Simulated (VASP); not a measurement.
# GaSb (F-43m) in VASP: notebook, part 2 of 2

VASP 6.6.1. Earlier steps stand in the parts before.

## Step 3: Single point, LDA

This run uses another cell than the first one, of 28.89 Å³/atom.

Contents of INCAR:

```
PREC = Accurate
ENCUT = 500
EDIFF = 1E-6
ISMEAR = 0
SIGMA = 0.1
LREAL = F
LASPH = T
NELM = 120
ALGO = Normal
ISIF = 2
LWAVE = F
LCHARG = F
NBANDS = 16
GGA_COMPAT = F
```

Contents of KPOINTS:

```
regular mesh
0
Gamma
  6 6 6
```

Contents of POSCAR:

```
GaSb
1.0
    0.0000000000      3.0686043200      3.0686043200
    3.0686043200      0.0000000000      3.0686043200
    3.0686043200      3.0686043200      0.0000000000
Ga Sb
1 1
Direct
    0.0000000000      0.0000000000      0.0000000000
    0.2500000000      0.2500000000      0.2500000000
```

Potentials or basis: VASP PAW LDA potentials, release 64 (Ga_d, Sb).

Started as:

```sh
cat potpaw_LDA.64/Ga_d/POTCAR potpaw_LDA.64/Sb/POTCAR > POTCAR
mpirun -np 1 vasp_std > vasp.out
```

OUTCAR:

```text
PREC = Accurate
   ENCUT = 500
   EDIFF = 1E-6
   ISMEAR = 0
   LREAL = F
   LASPH = T
   NELM = 120
   ISIF = 2

 ion  position               nearest neighbor table
   1  0.000  0.000  0.000-   2 2.66   2 2.66   2 2.66   2 2.66
   2  0.250  0.250  0.250-   1 2.66   1 2.66   1 2.66   1 2.66

  LATTYP: Found a face centered cubic cell.
 ALAT       =     6.1372086400

  Lattice vectors:

 A1 = (   0.0000000000,   3.0686043200,   3.0686043200)
 A2 = (   3.0686043200,   0.0000000000,   3.0686043200)
 A3 = (   3.0686043200,   3.0686043200,   0.0000000000)

Analysis of symmetry for initial positions (statically):
=====================================================================
 Subroutine PRICEL returns:
 Original cell was already a primitive cell.

 Routine SETGRP: Setting up the symmetry group for a
 face centered cubic supercell.

 Subroutine GETGRP returns: Found 24 space group operations
 (whereof 24 operations were pure point group operations)
 out of a pool of 48 trial point group operations.

The static configuration has the point symmetry T_d .

Analysis of symmetry for dynamics (positions and initial velocities):
=====================================================================
 Subroutine PRICEL returns:
 Original cell was already a primitive cell.

 Routine SETGRP: Setting up the symmetry group for a
 face centered cubic supercell.

 Subroutine GETGRP returns: Found 24 space group operations
 (whereof 24 operations were pure point group operations)
 out of a pool of 48 trial point group operations.

The dynamic configuration has the point symmetry T_d .

 Subroutine INISYM returns: Found 24 space group operations
 (whereof 24 operations are pure point group operations),
 and found     1 'primitive' translations

----------------------------------------------------------------------------------------

                                     Primitive cell

  volume of cell :      57.7900

  direct lattice vectors                    reciprocal lattice vectors
     0.000000000  3.068604320  3.068604320    -0.162940525  0.162940525  0.162940525
     3.068604320  0.000000000  3.068604320     0.162940525 -0.162940525  0.162940525
     3.068604320  3.068604320  0.000000000     0.162940525  0.162940525 -0.162940525

  length of vectors
     4.339661847  4.339661847  4.339661847     0.282221269  0.282221269  0.282221269

  position of ions in fractional coordinates (direct lattice)
     0.000000000  0.000000000  0.000000000
     0.250000000  0.250000000  0.250000000

  ion indices of the primitive-cell ions
   primitive index   ion index
                 1           1
                 2           2

----------------------------------------------------------------------------------------

 KPOINTS: regular mesh

Automatic generation of k-mesh.
 Grid dimensions read from file:
 generate k-points for:    6    6    6

 Generating k-lattice:

  Cartesian coordinates                     Fractional coordinates (reciprocal lattice)
    -0.027156754  0.027156754  0.027156754     0.166666667  0.000000000  0.000000000
     0.027156754 -0.027156754  0.027156754     0.000000000  0.166666667  0.000000000
     0.027156754  0.027156754 -0.027156754     0.000000000  0.000000000  0.166666667

  Length of vectors
     0.047036878  0.047036878  0.047036878

  Shift w.r.t. Gamma in fractional coordinates (k-lattice)
     0.000000000  0.000000000  0.000000000

 Subroutine IBZKPT returns following result:
 ===========================================

 Found     16 irreducible k-points:

 Following reciprocal coordinates:
            Coordinates               Weight
  0.000000  0.000000  0.000000      1.000000
  0.166667  0.000000  0.000000      8.000000
  0.333333  0.000000  0.000000      8.000000
  0.500000  0.000000  0.000000      4.000000
  0.166667  0.166667  0.000000      6.000000
  0.333333  0.166667  0.000000     24.000000
[... 8 lines left out ...]
 -0.333333  0.333333  0.166667     24.000000
 -0.333333  0.500000  0.166667     12.000000
   k-points           NKPTS =     16   k-points in BZ     NKDIM =     16   number of bands    NBANDS=     16
   number of dos      NEDOS =    301   number of ions     NIONS =      2
   total plane-waves  NPLWV =  32768
   dimension x,y,z NGX =    32 NGY =   32 NGZ =   32
   dimension x,y,z NGXF=    64 NGYF=   64 NGZF=   64
   ions per type =               1   1
   NGX,Y,Z   is equivalent  to a cutoff of  12.26, 12.26, 12.26 a.u.
   NGXF,Y,Z  is equivalent  to a cutoff of  24.52, 24.52, 24.52 a.u.
 SYSTEM =  unknown system
   PREC   = accura    normal or accurate (medium, high low for compatibility)
   ISTART =      0    job   : 0-new  1-cont  2-samecut
   ICHARG =      2    charge: 1-file 2-atom 10-const
   ISPIN  =      1    spin polarized calculation?
   LNONCOLLINEAR =      F non collinear calculations
   LSORBIT =      F    spin-orbit coupling
   LASPH  =      T    aspherical Exc in radial PAW
   ENCUT  =  500.0 eV  36.75 Ry    6.06 a.u.   7.91  7.91  7.91*2*pi/ulx,y,z
   NELM   =    120;   NELMIN=  2; NELMDL= -5     # of ELM steps
   EDIFF  = 0.1E-05   stopping-criterion for ELM
   LREAL  =      F    real-space projection
   EDIFFG = 0.1E-04   stopping-criterion for IOM
   NSW    =      0    number of steps for IOM
   IBRION =     -1    ionic relax: 0-MD 1-quasi-New 2-CG
   NFREE  =      0    steps in history (QN), initial steepest desc. (CG)
   ISIF   =      2    stress and relaxation
   ISYM   =      2    0-nonsym 1-usesym 2-fastsym
   POTIM  = 0.5000    time-step for ionic-motion
   TEBEG  =    0.0;   TEEND  =   0.0 temperature during run
   PSTRESS=    0.0 pullay stress
   NELECT =      18.0000    total number of electrons
   NUPDOWN=      -1.0000    fix difference up-down
   EMIN   =  10.00;   EMAX   =-10.00  energy-range for DOS
   EFERMI =   0.00;   METHOD = LEGACY
   ISMEAR =     0;   SIGMA  =   0.10  broadening in eV -4-tet -1-fermi 0-gaus
   EFERMI_NEDOS =   21; number of points for ismear=-14 and -15
   IALGO  =     38    algorithm
   IMIX   =      4    mixing-type and parameters
     AMIX     =   0.40;   BMIX     =  1.00
     AMIX_MAG =   1.60;   BMIX_MAG =  1.00
  volume/ion in A,a.u.               =      28.89       194.99
  Fermi-wavevector in a.u.,A,eV,Ry     =   1.109723  2.097073 16.755387  1.231486
  Thomas-Fermi vector in A             =   2.246267
   LORBIT       =      0    0 simple, 1 ext, 2 COOP (PROOUT), +10 PAW based schemes
   GGA     = CA    functional components
   LHFCALC =     F    Hartree Fock is set to
   AEXX    =    0.0000 exact exchange contribution
   IVDW    =     0    specifies the selected vdW correction
   LEPSILON=     F    determine dielectric tensor
   LRPA    =     F    only Hartree local field effects (RPA)
 non-spin polarized calculation
 Gauss-broadening in eV      SIGMA  =   0.10
  energy-cutoff  :      500.00
  volume of cell :       57.79
 maximum number of plane-waves:      1484
   NGX = 15   NGY = 15   NGZ = 15

 number of electron      17.9999990 magnetization

 Free energy of the ion-electron system (eV)
  ---------------------------------------------------
  ext. energy  EPLUGINS =         0.00000000
  ---------------------------------------------------
  free energy    TOTEN  =        -8.62676662 eV

  energy without entropy =       -8.62604782  energy(sigma->0) =       -8.62640722

 E-fermi :   4.6208     XC(G=0):  -9.3542

 val. band max:        4.5903472298   @ k =   0.0000   0.0000   0.0000
 cond. band min:       4.8642205374   @ k =   0.5000   0.0000   0.0000
 fundamental gap:      0.2738733075
 Fermi energy:         4.6207791959

 k-point     1 :       0.0000    0.0000    0.0000
  band No.  band energies     occupation
      1     -10.5421      2.00000
      2     -10.5421      2.00000
      3     -10.5421      2.00000
      4     -10.4944      2.00000
      5     -10.4944      2.00000
      6      -6.8628      2.00000
[... 8 lines left out ...]
     15      13.1285      0.00000
     16      13.1285      0.00000
[... 267 lines left out ...]
 k-point    16 :      -0.3333    0.5000    0.1667
  band No.  band energies     occupation
      1     -10.5801      2.00000
      2     -10.5241      2.00000
      3     -10.5199      2.00000
      4     -10.5019      2.00000
      5     -10.4928      2.00000
      6      -4.4206      2.00000
[... 8 lines left out ...]
     15      14.4043      0.00000
     16      15.7330      0.00000

------------------------ aborting loop because EDIFF is reached ----------------------------------------

  FORCE on cell =-STRESS in cart. coord.  units (eV):
  Direction    XX          YY          ZZ          XY          YZ          ZX
  --------------------------------------------------------------------------------------
  -------------------------------------------------------------------------------------
  Total       -0.6936535     -0.6936535     -0.6936535     -0.0000000     -0.0000000      0.0000000
  in kB      -19.2309400    -19.2309400    -19.2309400     -0.0000000     -0.0000000      0.0000000
  external PRESSURE =     -19.2309400 kB  Pullay stress =       0.0000000 kB

 VOLUME and BASIS-vectors are now :
 -----------------------------------------------------------------------------
  energy-cutoff  :      500.00
  volume of cell :       57.79
      direct lattice vectors                 reciprocal lattice vectors
     0.000000000  3.068604320  3.068604320    -0.162940525  0.162940525  0.162940525
     3.068604320  0.000000000  3.068604320     0.162940525 -0.162940525  0.162940525
     3.068604320  3.068604320  0.000000000     0.162940525  0.162940525 -0.162940525

 POSITION                                       TOTAL-FORCE (eV/Angst)
 -----------------------------------------------------------------------------------
      0.00000      0.00000      0.00000        -0.000000     -0.000000     -0.000000
      1.53430      1.53430      1.53430         0.000000      0.000000      0.000000
 -----------------------------------------------------------------------------------
    total drift:                                0.000000      0.000000      0.000000

  FREE ENERGIE OF THE ION-ELECTRON SYSTEM (eV)
  ---------------------------------------------------
  free  energy   TOTEN  =        -8.6267666189 eV

  energy  without entropy=       -8.6260478179  energy(sigma->0) =       -8.62640722
```

Run time: 13 s. Hardware: 1 thread of Intel Xeon 8481C, shared host; peak memory 0.16 GiB.

What came out:

```yaml
Free_energy: -8.6268 eV
Pressure: -1.9 GPa
Band_gap_on_the_k_mesh: zero (filled and empty bands touch)
```

Levels at points of the mesh, in eV from the Fermi level:
```tsv
k point	band 5	band 6	band 7	band 8	band 9	band 10	band 11	band 12	band 13	band 14
(0.00, 0.00, 0.00)	-15.12	-11.48	-0.22	-0.03	-0.03	-0.03	2.72	2.72	2.72	5.56
(0.50, 0.00, 0.00)	-15.11	-9.89	-6.39	-1.17	-1.17	0.24	3.68	3.68	6.28	9.10
(0.50, 0.50, 0.00)	-15.11	-9.07	-6.84	-2.58	-2.58	0.81	1.14	8.48	8.48	9.79
```

Caveat: semilocal functionals underestimate gaps, and a narrow one can read as zero; spin-orbit coupling is left out, which moves the levels of the heavy elements.

The gap in the log of VASP goes by the Fermi energy; the results here count the filled bands.